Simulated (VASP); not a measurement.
# BHC63 (a cell with a defect) in VASP: single point with PBEsol

Aim: the single point of BHC63 (a cell with a defect) with PBEsol.

All numbers are computed with VASP 6.6.1; they aren't measurements. Logs are shortened: lines on timing, memory, paths and dates and some standing lists are left out, and cuts for length are marked.

### Step 1. The cell of the first run

The cell holds a defect, 65 atoms: a = 7.108 Å, b = 7.108 Å, c = 7.108 Å, α = 90.00°, β = 90.00°, γ = 90.00°.

### Step 2. Single point, PBEsol

Contents of INCAR:

```
SYSTEM = BHC63
PREC     = Accurate       ! precision mode
ENCUT    = 520            ! plane-wave cutoff, eV
EDIFF    = 1E-6           ! SCF threshold, eV
ISMEAR   = -1             ! smearing method
SIGMA    = 0.05           ! smearing width, eV
LREAL    = Auto         
LASPH    = .TRUE.         ! aspherical terms in the spheres
NELM     = 120            ! most SCF steps
ALGO     = Normal         ! electronic algorithm
ISIF     = 2              ! what is computed and relaxed
LWAVE    = .FALSE.        ! write WAVECAR
LCHARG   = .TRUE.         ! write CHGCAR
GGA      = PS             ! functional
LELF     = .TRUE.         ! ELF
LVHAR    = .TRUE.       
ISYM     = 0            
NBANDS   = 166            ! bands
GGA_COMPAT= .FALSE.
```

Contents of KPOINTS:

```
Automatic mesh
0
Gamma
  1 1 1
  0.25 0.25 0.25
```

Contents of POSCAR:

```
BHC63
1.0
    7.1076060000      0.0000000000      0.0000000000
    0.0000000000      7.1076060000      0.0000000000
    0.0000000000      0.0000000000      7.1076060000
C B H
63 1 1
Direct
    0.0013460000      0.0009710000      0.9986780000
    0.0007910000      0.0004080000      0.4984700000
    0.0018210000      0.5009080000      0.9991400000
    0.0013250000      0.5008170000      0.4984140000
    0.5012710000      0.0014570000      0.9991570000
    0.5012250000      0.0009210000      0.4984180000
    0.5014080000      0.5010420000      0.9991160000
    0.1265700000      0.1261740000      0.1239700000
    0.1253250000      0.1249270000      0.6236710000
    0.1257500000      0.6259100000      0.1231930000
    0.1263620000      0.6261190000      0.6236590000
    0.6263140000      0.1253750000      0.1231830000
    0.6265040000      0.1260040000      0.6236400000
    0.6265770000      0.6262100000      0.1240230000
    0.6351340000      0.6347790000      0.6328270000
    0.2512810000      0.2509320000      0.9989110000
    0.2491150000      0.2486980000      0.4977590000
    0.2509470000      0.7511850000      0.9986170000
    0.2502900000      0.7519990000      0.4980530000
    0.7515720000      0.2505820000      0.9985720000
    0.7523720000      0.2499280000      0.4980060000
    0.7516930000      0.7513380000      0.9996080000
    0.7516240000      0.7512730000      0.4971870000
    0.3765380000      0.3761650000      0.1237990000
    0.3694270000      0.3690710000      0.6272400000
    0.3766190000      0.8771130000      0.1229500000
    0.3766890000      0.8766860000      0.6238880000
    0.8774980000      0.3762370000      0.1229420000
    0.8770600000      0.3762670000      0.6238780000
    0.8766570000      0.8762740000      0.1243570000
    0.8766380000      0.8762640000      0.6238940000
    0.2510850000      0.0008680000      0.2484710000
    0.2511760000      0.0008550000      0.7487420000
    0.2496790000      0.5019680000      0.2469190000
    0.2487900000      0.4997660000      0.7497960000
    0.7512740000      0.0007960000      0.2487360000
    0.7513420000      0.0013160000      0.7488040000
    0.7527350000      0.4994660000      0.2468520000
    0.7560900000      0.5023730000      0.7524510000
    0.3765520000      0.1257010000      0.3732330000
    0.3765760000      0.1253210000      0.8749180000
    0.3714540000      0.6315090000      0.3688500000
    0.3763580000      0.6266240000      0.8747240000
    0.8771070000      0.1253780000      0.3743060000
    0.8766300000      0.1261960000      0.8737250000
    0.8764670000      0.6253720000      0.3732410000
    0.8786950000      0.6264990000      0.8760670000
    0.0012550000      0.2507000000      0.2484580000
    0.0012340000      0.2507980000      0.7487050000
    0.0011730000      0.7508820000      0.2487480000
    0.0016670000      0.7509530000      0.7488050000
    0.5023730000      0.2492930000      0.2468940000
    0.5001360000      0.2484150000      0.7497760000
    0.4998530000      0.7523560000      0.2468720000
    0.5027680000      0.7557430000      0.7525000000
    0.1260930000      0.3761390000      0.3732400000
    0.1256570000      0.3762030000      0.8749070000
    0.1257560000      0.8767210000      0.3742980000
    0.1265720000      0.8762390000      0.8737410000
    0.6318830000      0.3711010000      0.3688440000
    0.6269920000      0.3760130000      0.8747130000
    0.6257550000      0.8760860000      0.3732470000
    0.6268640000      0.8783620000      0.8760550000
    0.4953530000      0.4949850000      0.4809880000
    0.5143310000      0.5141380000      0.6470270000
```

Potentials or basis: VASP PAW PBE potentials, release 64 (C, B, H).

On the command line:

```sh
> cat potpaw_PBE.64/C/POTCAR potpaw_PBE.64/B/POTCAR potpaw_PBE.64/H/POTCAR > POTCAR
> mpirun -np 1 vasp_std > vasp.out
```

OUTCAR:

```text
SYSTEM = BHC63
   PREC = Accurate
   ENCUT = 520
   EDIFF = 1E-6
   ISMEAR = -1
   LREAL = Auto
   LASPH = .TRUE.
   NELM = 120
   ISIF = 2
   GGA = PS
   ISYM = 0

 ion  position               nearest neighbor table
   1  0.001  0.001  0.999-  45 1.54  59 1.54  30 1.54   8 1.54
   2  0.001  0.000  0.498-  44 1.53  58 1.53  31 1.53   9 1.54
   3  0.002  0.501  0.999-  47 1.53  57 1.53  28 1.53  10 1.53
   4  0.001  0.501  0.498-  29 1.54  46 1.54  56 1.54  11 1.54
   5  0.501  0.001  0.999-  63 1.53  26 1.53  41 1.53  12 1.53
   6  0.501  0.001  0.498-  27 1.54  62 1.54  40 1.54  13 1.54
   7  0.501  0.501  0.999-  24 1.54  61 1.54  43 1.54  14 1.54
   8  0.127  0.126  0.124-  32 1.54  48 1.54  16 1.54   1 1.54
   9  0.125  0.125  0.624-  17 1.53   2 1.54  33 1.54  49 1.54
  10  0.126  0.626  0.123-  34 1.52   3 1.53  18 1.54  50 1.54
  11  0.126  0.626  0.624-  51 1.54  35 1.54  19 1.54   4 1.54
  12  0.626  0.125  0.123-  52 1.52   5 1.53  20 1.54  36 1.54
  13  0.627  0.126  0.624-  37 1.54  53 1.54  21 1.54   6 1.54
  14  0.627  0.626  0.124-  22 1.54   7 1.54  54 1.54  38 1.54
  15  0.635  0.635  0.633-  65 1.22  23 1.52  39 1.53  55 1.53  64 1.77
  16  0.251  0.251  0.999-   8 1.54  57 1.54  41 1.54  24 1.54
  17  0.249  0.249  0.498-  25 1.52   9 1.53  40 1.54  56 1.54
[... 44 lines left out ...]
  62  0.626  0.876  0.373-   6 1.54  23 1.54  36 1.54  54 1.54
  63  0.627  0.878  0.876-  55 1.52   5 1.53  37 1.54  22 1.54
  64  0.495  0.495  0.481-  65 1.20  60 1.53  42 1.53  25 1.64  15 1.77
  65  0.514  0.514  0.647-  64 1.20  15 1.22  25 1.46

IMPORTANT INFORMATION: All symmetrisations will be switched off!
NOSYMM: (Re-)initialisation of all symmetry stuff for point group C_1.

----------------------------------------------------------------------------------------

                                     Primitive cell

  volume of cell :     359.0625

  direct lattice vectors                    reciprocal lattice vectors
     7.107606000  0.000000000  0.000000000     0.140694349  0.000000000  0.000000000
     0.000000000  7.107606000  0.000000000     0.000000000  0.140694349  0.000000000
     0.000000000  0.000000000  7.107606000     0.000000000  0.000000000  0.140694349

  length of vectors
     7.107606000  7.107606000  7.107606000     0.140694349  0.140694349  0.140694349

  position of ions in fractional coordinates (direct lattice)
     0.001346000  0.000971000  0.998678000
     0.000791000  0.000408000  0.498470000
     0.001821000  0.500908000  0.999140000
     0.001325000  0.500817000  0.498414000
     0.501271000  0.001457000  0.999157000
     0.501225000  0.000921000  0.498418000
[... 57 lines left out ...]
     0.495353000  0.494985000  0.480988000
     0.514331000  0.514138000  0.647027000

  ion indices of the primitive-cell ions
[... 125 lines left out ...]
   POTIM  = 0.5000    time-step for ionic-motion
   TEBEG  =    0.0;   TEEND  =   0.0 temperature during run
   PSTRESS=    0.0 pullay stress
   NELECT =     256.0000    total number of electrons
   NUPDOWN=      -1.0000    fix difference up-down
   EMIN   =  10.00;   EMAX   =-10.00  energy-range for DOS
   EFERMI =   0.00;   METHOD = LEGACY
   ISMEAR =    -1;   SIGMA  =   0.05  broadening in eV -4-tet -1-fermi 0-gaus
   EFERMI_NEDOS =   21; number of points for ismear=-14 and -15
   IALGO  =     38    algorithm
   IMIX   =      4    mixing-type and parameters
     AMIX     =   0.40;   BMIX     =  1.00
     AMIX_MAG =   1.60;   BMIX_MAG =  1.00
  volume/ion in A,a.u.               =       5.52        37.28
  Fermi-wavevector in a.u.,A,eV,Ry     =   1.462508  2.763739 29.101890  2.138929
  Thomas-Fermi vector in A             =   2.578713
   LORBIT       =      0    0 simple, 1 ext, 2 COOP (PROOUT), +10 PAW based schemes
   GGA     = PS    functional components
   LHFCALC =     F    Hartree Fock is set to
   AEXX    =    0.0000 exact exchange contribution
   IVDW    =     0    specifies the selected vdW correction
   LEPSILON=     F    determine dielectric tensor
   LRPA    =     F    only Hartree local field effects (RPA)
 non-spin polarized calculation
  energy-cutoff  :      520.00
  volume of cell :      359.06
 maximum number of plane-waves:      9651
 NGX is ok and might be reduce to    54

 number of electron     256.0000002 magnetization

 Free energy of the ion-electron system (eV)
  ---------------------------------------------------
  ext. energy  EPLUGINS =         0.00000000
  ---------------------------------------------------
  free energy    TOTEN  =      -613.82787324 eV

  energy without entropy =     -613.82787324  energy(sigma->0) =     -613.82787324

 E-fermi :  10.5993     XC(G=0): -13.4975

 val. band max:        9.3493789406   @ k =   0.2500  -0.2500   0.2500
 cond. band min:      14.2098523458   @ k =   0.2500  -0.2500   0.2500
 fundamental gap:      4.8604734053
 Fermi energy:        10.5993443137

 k-point     1 :       0.2500    0.2500    0.2500
  band No.  band energies     occupation
      1     -11.3930      2.00000
      2     -10.3140      2.00000
      3     -10.2279      2.00000
      4     -10.1656      2.00000
      5      -9.1688      2.00000
      6      -9.0884      2.00000
[... 561 lines left out ...]
    139      16.2798      0.00000
    140      16.4393      0.00000
 [bands above 140 left out]

------------------------ aborting loop because EDIFF is reached ----------------------------------------

  FORCE on cell =-STRESS in cart. coord.  units (eV):
  Direction    XX          YY          ZZ          XY          YZ          ZX
  --------------------------------------------------------------------------------------
  -------------------------------------------------------------------------------------
  Total       12.7962567     12.8017894     14.9138784     -0.4948160      0.9670910      1.0016972
  in kB       57.0983409     57.1230284     66.5474081     -2.2079249      4.3152690      4.4696859
  external PRESSURE =      60.2562591 kB  Pullay stress =       0.0000000 kB

 VOLUME and BASIS-vectors are now :
 -----------------------------------------------------------------------------
  energy-cutoff  :      520.00
  volume of cell :      359.06
      direct lattice vectors                 reciprocal lattice vectors
     7.107606000  0.000000000  0.000000000     0.140694349  0.000000000  0.000000000
     0.000000000  7.107606000  0.000000000     0.000000000  0.140694349  0.000000000
     0.000000000  0.000000000  7.107606000     0.000000000  0.000000000  0.140694349

 POSITION                                       TOTAL-FORCE (eV/Angst)
 -----------------------------------------------------------------------------------
      0.00957      0.00690      7.09821         0.059330      0.057327      0.074764
      0.00562      0.00290      3.54293         0.054335      0.057092      0.092618
      0.01294      3.56026      7.10149         0.051808      0.054628      0.071907
      0.00942      3.55961      3.54253         0.059233      0.061063      0.070017
      3.56284      0.01036      7.10161         0.056441      0.055131      0.069843
      3.56251      0.00655      3.54256         0.058487      0.067209      0.068783
[... 57 lines left out ...]
      3.52077      3.51816      3.41867         0.087580      0.086992      0.146697
      3.65566      3.65429      4.59881         0.049020      0.047372     -0.011846
 -----------------------------------------------------------------------------------
    total drift:                               -0.076884     -0.048263      0.031664

  FREE ENERGIE OF THE ION-ELECTRON SYSTEM (eV)
  ---------------------------------------------------
  free  energy   TOTEN  =      -613.8278732424 eV

  energy  without entropy=     -613.8278732424  energy(sigma->0) =     -613.82787324
```

It took 6.4 min on 1 thread of Intel Xeon 8481C, shared host; peak memory 0.47 GiB.

Results:

- Free energy: -613.8279 eV
- Pressure: 6.0 GPa
- Largest force: 0.226 eV/Å
- Band gap on the k mesh: 4.86 eV

Forces in eV/Å, atoms in the order of the input:
```
C    0.059  0.057  0.075
C    0.054  0.057  0.093
C    0.052  0.055  0.072
C    0.059  0.061  0.070
C    0.056  0.055  0.070
C    0.058  0.067  0.069
C    0.050  0.053  0.065
C   -0.071 -0.067 -0.067
C   -0.056 -0.054 -0.112
C   -0.067 -0.070 -0.058
C   -0.062 -0.055 -0.066
C   -0.072 -0.064 -0.062
C   -0.055 -0.065 -0.065
C   -0.065 -0.066 -0.063
C   -0.156 -0.160  0.029
C    0.065  0.062  0.066
C    0.033  0.037  0.111
C    0.064  0.073  0.062
C    0.071  0.060  0.063
C    0.074  0.063  0.069
C    0.061  0.067  0.072
C    0.053  0.056  0.058
C    0.097  0.088  0.038
C   -0.064 -0.066 -0.061
C   -0.015 -0.019 -0.118
C   -0.068 -0.067 -0.066
C   -0.055 -0.066 -0.061
C   -0.072 -0.065 -0.071
C   -0.069 -0.044 -0.068
C   -0.063 -0.059 -0.068
C   -0.063 -0.060 -0.108
C    0.074  0.058  0.056
C    0.069  0.062  0.064
C    0.066  0.104  0.055
C    0.074  0.067  0.065
C    0.073  0.064  0.064
C    0.068  0.050  0.052
C    0.064  0.079  0.068
C    0.059  0.041  0.044
C   -0.064 -0.062 -0.057
C   -0.060 -0.069 -0.064
C   -0.097 -0.096 -0.090
C   -0.047 -0.073 -0.063
C   -0.064 -0.069 -0.061
C   -0.060 -0.062 -0.070
C   -0.057 -0.066 -0.060
C   -0.036 -0.069 -0.058
C    0.059  0.071  0.058
C    0.063  0.063  0.072
C    0.063  0.072  0.062
C    0.054  0.071  0.057
C    0.104  0.065  0.059
C    0.066  0.083  0.067
C    0.076  0.062  0.063
C    0.036  0.056  0.037
C   -0.060 -0.065 -0.060
C   -0.058 -0.060 -0.064
C   -0.067 -0.065 -0.055
C   -0.066 -0.058 -0.067
C   -0.096 -0.097 -0.095
C   -0.074 -0.058 -0.069
C   -0.065 -0.057 -0.065
C   -0.065 -0.041 -0.051
B    0.088  0.087  0.147
H    0.049  0.047 -0.012
```

Stress tensor (GPa, compression positive):
```
 5.71 -0.22  0.45
-0.22  5.71  0.43
 0.45  0.43  6.65
```

Caveat: the PAW data sets were made with another functional, which shifts forces and pressure a little.
